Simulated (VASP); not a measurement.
# PtSe2 in VASP: single point with PBE+D3(BJ)

Aim: the single point of PtSe2 with PBE+D3(BJ).

Program: VASP 6.6.1. These are calculated values, not measurements. Logs are shortened: lines on timing, memory, paths and dates and some standing lists are left out, and cuts for length are marked.

### 1 The cell of the first run

The cell holds a slab with vacuum, 9 atoms: a = 6.416 Å, b = 6.416 Å, c = 20.820 Å, α = 90.00°, β = 90.00°, γ = 120.00°.

### 2 Single point, PBE+D3(BJ)

INCAR

```
SYSTEM = PtSe2
ALGO = Normal
DIPOL = 0.5 0.5 0.418
EDIFF = 1E-6
ENCUT = 400
GGA = PE
GGA_COMPAT = .FALSE.
IDIPOL = 3
ISIF = 2
ISMEAR = 0
IVDW = 12
LASPH = .TRUE.
LCHARG = .TRUE.
LDIPOL = .TRUE.
LELF = .TRUE.
LREAL = .FALSE.
LVACPOTAV = .TRUE.
LVHAR = .TRUE.
LWAVE = .FALSE.
NBANDS = 43
NELM = 120
NELMDL = -8
PREC = Accurate
SIGMA = 0.04
```

KPOINTS

```
k-points
0
G
  6 6 1
  0 0 0
```

POSCAR

```
PtSe2
1.0
    5.5563567385      3.2079640587      0.0000000000
   -5.5563567385      3.2079640587      0.0000000000
    0.0000000000      0.0000000000     20.8200000000
Se Pt
6 3
Direct
    0.3333330000      0.3333330000      0.3545392050
    0.6695381191      1.0027556519      0.3545412731
    0.0001296645      0.6695557461      0.3545414801
    0.3358184541      1.0007458287      0.4816788074
    0.6650528080      0.6670757685      0.4816774709
    0.0021364604      0.3378385850      0.4816830158
    0.0010039084      0.0018903268      0.4189416733
    0.3343311975      0.6685464732      0.4175269061
    0.6676700294      0.3352165008      0.4181347523
```

Potentials or basis: VASP PAW PBE potentials, release 64 (Se, Pt).

Command:

```
$ cat potpaw_PBE.64/Se/POTCAR potpaw_PBE.64/Pt/POTCAR > POTCAR
$ mpirun -np 1 vasp_std > vasp.out
```

OUTCAR:

```text
SYSTEM = PtSe2
   EDIFF = 1E-6
   ENCUT = 400
   GGA = PE
   ISIF = 2
   ISMEAR = 0
   IVDW = 12
   LASPH = .TRUE.
   LREAL = .FALSE.
   NELM = 120
   NELMDL = -8
   PREC = Accurate
 IVDW          = 12

 ion  position               nearest neighbor table
   1  0.333  0.333  0.355-   9 2.52   8 2.52   7 2.52
   2  0.670  0.003  0.355-   9 2.52   8 2.52   7 2.52
   3  0.000  0.670  0.355-   9 2.52   8 2.52   7 2.52
   4  0.336  0.001  0.482-   8 2.51   9 2.51   7 2.52
   5  0.665  0.667  0.482-   8 2.51   9 2.51   7 2.52
   6  0.002  0.338  0.482-   8 2.51   9 2.51   7 2.52
   7  0.001  0.002  0.419-   1 2.52   3 2.52   2 2.52   5 2.52   4 2.52   6 2.52
   8  0.334  0.669  0.418-   5 2.51   4 2.51   6 2.51   3 2.52   2 2.52   1 2.52
   9  0.668  0.335  0.418-   4 2.51   6 2.51   5 2.51   2 2.52   3 2.52   1 2.52

  LATTYP: Found a hexagonal cell.
 ALAT       =     6.4159281174
 C/A-ratio  =     3.2450488252

  Lattice vectors:

 A1 = (   5.5563567385,   3.2079640587,   0.0000000000)
 A2 = (  -5.5563567385,   3.2079640587,   0.0000000000)
 A3 = (   0.0000000000,   0.0000000000,  20.8200000000)

Analysis of symmetry for initial positions (statically):
=====================================================================
 Subroutine PRICEL returns:
 Original cell was already a primitive cell.

 Routine SETGRP: Setting up the symmetry group for a
 hexagonal supercell.

 Subroutine GETGRP returns: Found  1 space group operations
 (whereof  1 operations were pure point group operations)
 out of a pool of 24 trial point group operations.

The static configuration has the point symmetry C_1 .

Analysis of symmetry for dynamics (positions and initial velocities):
=====================================================================
 Subroutine PRICEL returns:
 Original cell was already a primitive cell.

 Routine SETGRP: Setting up the symmetry group for a
 hexagonal supercell.

 Subroutine GETGRP returns: Found  1 space group operations
 (whereof  1 operations were pure point group operations)
 out of a pool of 24 trial point group operations.

The dynamic configuration has the point symmetry C_1 .

 Subroutine INISYM returns: Found  1 space group operations
 (whereof  1 operations are pure point group operations),
 and found     1 'primitive' translations

----------------------------------------------------------------------------------------

                                     Primitive cell

  volume of cell :     742.2160

  direct lattice vectors                    reciprocal lattice vectors
     5.556356738  3.207964059  0.000000000     0.089987023  0.155862095  0.000000000
    -5.556356738  3.207964059  0.000000000    -0.089987023  0.155862095  0.000000000
     0.000000000  0.000000000 20.820000000     0.000000000  0.000000000  0.048030740

  length of vectors
     6.415928117  6.415928117 20.820000000     0.179974045  0.179974045  0.048030740

  position of ions in fractional coordinates (direct lattice)
     0.333333000  0.333333000  0.354539205
     0.669538119  0.002755652  0.354541273
     0.000129665  0.669555746  0.354541480
     0.335818454  0.000745829  0.481678807
     0.665052808  0.667075768  0.481677471
     0.002136460  0.337838585  0.481683016
     0.001003908  0.001890327  0.418941673
     0.334331197  0.668546473  0.417526906
     0.667670029  0.335216501  0.418134752

  ion indices of the primitive-cell ions
   primitive index   ion index
                 1           1
                 2           2
                 3           3
                 4           4
                 5           5
                 6           6
                 7           7
                 8           8
                 9           9

----------------------------------------------------------------------------------------

 KPOINTS: k-points

Automatic generation of k-mesh.
 Grid dimensions read from file:
 generate k-points for:    6    6    1

 Generating k-lattice:

  Cartesian coordinates                     Fractional coordinates (reciprocal lattice)
     0.014997837  0.025977016  0.000000000     0.166666667  0.000000000  0.000000000
    -0.014997837  0.025977016  0.000000000     0.000000000  0.166666667  0.000000000
     0.000000000  0.000000000  0.048030740     0.000000000  0.000000000  1.000000000

  Length of vectors
     0.029995674  0.029995674  0.048030740

  Shift w.r.t. Gamma in fractional coordinates (k-lattice)
     0.000000000  0.000000000  0.000000000

 Subroutine IBZKPT returns following result:
 ===========================================

 Found     20 irreducible k-points:

 Following reciprocal coordinates:
            Coordinates               Weight
  0.000000  0.000000  0.000000      1.000000
  0.166667  0.000000  0.000000      2.000000
  0.000000  0.166667  0.000000      2.000000
 -0.166667  0.166667  0.000000      2.000000
  0.333333  0.000000  0.000000      2.000000
  0.000000  0.333333  0.000000      2.000000
[... 12 lines left out ...]
  0.500000 -0.166667  0.000000      2.000000
  0.333333  0.333333  0.000000      2.000000
   k-points           NKPTS =     20   k-points in BZ     NKDIM =     20   number of bands    NBANDS=     43
   number of dos      NEDOS =    301   number of ions     NIONS =      9
   total plane-waves  NPLWV = 246960
   dimension x,y,z NGX =    42 NGY =   42 NGZ =  140
   dimension x,y,z NGXF=    84 NGYF=   84 NGZF=  280
   ions per type =               6   3
   NGX,Y,Z   is equivalent  to a cutoff of  10.88, 10.88, 11.18 a.u.
   NGXF,Y,Z  is equivalent  to a cutoff of  21.77, 21.77, 22.36 a.u.
 SYSTEM =  PtSe2
   PREC   = accura    normal or accurate (medium, high low for compatibility)
   ISTART =      0    job   : 0-new  1-cont  2-samecut
   ICHARG =      2    charge: 1-file 2-atom 10-const
   ISPIN  =      1    spin polarized calculation?
   LNONCOLLINEAR =      F non collinear calculations
   LSORBIT =      F    spin-orbit coupling
   LASPH  =      T    aspherical Exc in radial PAW
   ENCUT  =  400.0 eV  29.40 Ry    5.42 a.u.  10.46 10.46 33.95*2*pi/ulx,y,z
   NELM   =    120;   NELMIN=  2; NELMDL= -8     # of ELM steps
   EDIFF  = 0.1E-05   stopping-criterion for ELM
   LREAL  =      F    real-space projection
   EDIFFG = 0.1E-04   stopping-criterion for IOM
   NSW    =      0    number of steps for IOM
   IBRION =     -1    ionic relax: 0-MD 1-quasi-New 2-CG
   NFREE  =      0    steps in history (QN), initial steepest desc. (CG)
   ISIF   =      2    stress and relaxation
   ISYM   =      2    0-nonsym 1-usesym 2-fastsym
   POTIM  = 0.5000    time-step for ionic-motion
   TEBEG  =    0.0;   TEEND  =   0.0 temperature during run
   PSTRESS=    0.0 pullay stress
   NELECT =      66.0000    total number of electrons
   NUPDOWN=      -1.0000    fix difference up-down
   EMIN   =  10.00;   EMAX   =-10.00  energy-range for DOS
   EFERMI =   0.00;   METHOD = LEGACY
   ISMEAR =     0;   SIGMA  =   0.04  broadening in eV -4-tet -1-fermi 0-gaus
   EFERMI_NEDOS =   21; number of points for ismear=-14 and -15
   IALGO  =     38    algorithm
   IMIX   =      4    mixing-type and parameters
     AMIX     =   0.40;   BMIX     =  1.00
     AMIX_MAG =   1.60;   BMIX_MAG =  1.00
  volume/ion in A,a.u.               =      82.47       556.52
  Fermi-wavevector in a.u.,A,eV,Ry     =   0.730712  1.380845  7.264688  0.533940
  Thomas-Fermi vector in A             =   1.822749
   LORBIT       =      0    0 simple, 1 ext, 2 COOP (PROOUT), +10 PAW based schemes
   GGA     = PE    functional components
   LHFCALC =     F    Hartree Fock is set to
   AEXX    =    0.0000 exact exchange contribution
   IVDW    =    12    specifies the selected vdW correction
   LEPSILON=     F    determine dielectric tensor
   LRPA    =     F    only Hartree local field effects (RPA)
 non-spin polarized calculation
 Gauss-broadening in eV      SIGMA  =   0.04
  energy-cutoff  :      400.00
  volume of cell :      742.22
 maximum number of plane-waves:     13536
 NGX is ok and might be reduce to    42
   NGX = 21   NGY = 21   NGZ = 67

 dipolmoment           0.000000      0.000000     -0.000022 electrons x Angstroem

 number of electron      66.0000008 magnetization

 dipolmoment           0.000000      0.000000      0.000050 electrons x Angstroem

 Free energy of the ion-electron system (eV)
  ---------------------------------------------------
  ext. energy  EPLUGINS =         0.00000000
  ---------------------------------------------------
  free energy    TOTEN  =       -42.85429502 eV

  energy without entropy =      -42.85429502  energy(sigma->0) =      -42.85429502

 E-fermi :  -2.7136     XC(G=0):  -3.2639

 val. band max:       -2.9220423250   @ k =   0.1667   0.0000   0.0000
 cond. band min:      -1.4857244497   @ k =  -0.1667   0.5000   0.0000
 fundamental gap:      1.4363178753
 Fermi energy:        -2.7135755488

 k-point     1 :       0.0000    0.0000    0.0000
  band No.  band energies     occupation
      1     -16.9846      2.00000
      2     -15.3166      2.00000
      3     -15.3165      2.00000
      4     -15.3082      2.00000
      5     -15.3081      2.00000
      6     -15.2111      2.00000
[... 35 lines left out ...]
     42       2.6772      0.00000
     43       2.7658      0.00000

 k-point     2 :       0.1667    0.0000    0.0000
  band No.  band energies     occupation
      1     -16.8844      2.00000
      2     -15.4248      2.00000
      3     -15.3726      2.00000
      4     -15.3164      2.00000
      5     -15.3000      2.00000
      6     -15.2155      2.00000
[... 35 lines left out ...]
     42       2.8772      0.00000
     43       2.9466      0.00000

 k-point     3 :       0.0000    0.1667    0.0000
  band No.  band energies     occupation
      1     -16.8844      2.00000
      2     -15.4248      2.00000
      3     -15.3726      2.00000
      4     -15.3164      2.00000
      5     -15.3000      2.00000
      6     -15.2155      2.00000
[... 735 lines left out ...]
      6     -15.2440      2.00000
[... 35 lines left out ...]
     42       2.7429      0.00000
     43       3.0566      0.00000

 k-point    20 :       0.3333    0.3333    0.0000
  band No.  band energies     occupation
      1     -15.9944      2.00000
      2     -15.9909      2.00000
      3     -15.9852      2.00000
      4     -15.2680      2.00000
      5     -15.2664      2.00000
      6     -15.2659      2.00000
[... 35 lines left out ...]
     42       2.0513      0.00000
     43       3.5554      0.00000

------------------------ aborting loop because EDIFF is reached ----------------------------------------

 Edisp (eV)   -2.69454

 E8    (eV) :    -1.2369

  FORCE on cell =-STRESS in cart. coord.  units (eV):
  Direction    XX          YY          ZZ          XY          YZ          ZX
  --------------------------------------------------------------------------------------
  -------------------------------------------------------------------------------------
  Total       0.23168     0.23261     0.13474     0.00029    -0.00096     0.00063
  in kB       0.50011     0.50211     0.29086     0.00062    -0.00208     0.00136
  external pressure =        0.43 kB  Pullay stress =        0.00 kB

 VOLUME and BASIS-vectors are now :
 -----------------------------------------------------------------------------
  energy-cutoff  :      400.00
  volume of cell :      742.22
      direct lattice vectors                 reciprocal lattice vectors
     5.556356738  3.207964059  0.000000000     0.089987023  0.155862095  0.000000000
    -5.556356738  3.207964059  0.000000000    -0.089987023  0.155862095  0.000000000
     0.000000000  0.000000000 20.820000000     0.000000000  0.000000000  0.048030740

 POSITION                                       TOTAL-FORCE (eV/Angst)
 -----------------------------------------------------------------------------------
      0.00000      2.13864      7.38151        -0.004677     -0.000837     -0.013643
      3.70488      2.15669      7.38155         0.003400     -0.002723     -0.013805
     -3.71957      2.14833      7.38155         0.000850      0.004317     -0.013823
      1.86178      1.07969     10.02855        -0.053738     -0.004243      0.045358
     -0.01124      4.27342     10.02852         0.023149      0.048371      0.045576
     -1.86528      1.09063     10.02864         0.030678     -0.044163      0.044736
     -0.00493      0.00928      8.72237         0.000304     -0.000539     -0.085932
     -1.85702      3.21720      8.69291         0.000239     -0.000021      0.013569
      1.84723      3.21722      8.70557        -0.000205     -0.000162     -0.022035
 -----------------------------------------------------------------------------------
    total drift:                                0.000109     -0.000210     -0.000480

  FREE ENERGIE OF THE ION-ELECTRON SYSTEM (eV)
  ---------------------------------------------------
  free  energy   TOTEN  =       -45.5488355387 eV

  energy  without entropy=      -45.5488355387  energy(sigma->0) =      -45.54883554

 vacuum level on the upper side and lower side of the slab         2.729         2.729
```

Wall time 8.3 min (1 thread of Intel Xeon 6975P-C (Granite Rapids), shared host); peak memory 0.72 GiB.

Results:

```yaml
Free_energy: -45.5488 eV
Largest_force: 0.086 eV/Å
Band_gap_on_the_k_mesh: 1.44 eV
Dispersion_energy_per_atom: -0.299 eV
```

Forces in eV/Å, atoms in the order of the input:
```
Se  -0.005 -0.001 -0.014
Se   0.003 -0.003 -0.014
Se   0.001  0.004 -0.014
Se  -0.054 -0.004  0.045
Se   0.023  0.048  0.046
Se   0.031 -0.044  0.045
Pt   0.000 -0.001 -0.086
Pt   0.000  0.000  0.014
Pt   0.000  0.000 -0.022
```

Levels at points of the mesh, in eV from the valence-band top:
```tsv
k point	band 30	band 31	band 32	band 33	band 34	band 35	band 36	band 37
(0.00, 0.00, 0.00)	-0.99	-0.68	0.00	0.00	1.76	1.76	1.77	1.77
(0.50, 0.00, 0.00)	-0.72	-0.72	-0.10	-0.09	1.72	1.73	1.84	1.85
(0.00, 0.50, 0.00)	-0.72	-0.72	-0.10	-0.09	1.72	1.73	1.84	1.85
(0.50, 0.50, 0.00)	-0.72	-0.72	-0.10	-0.09	1.72	1.73	1.84	1.85
```

Caveat: spin-orbit coupling is left out, which moves the levels of the heavy elements.
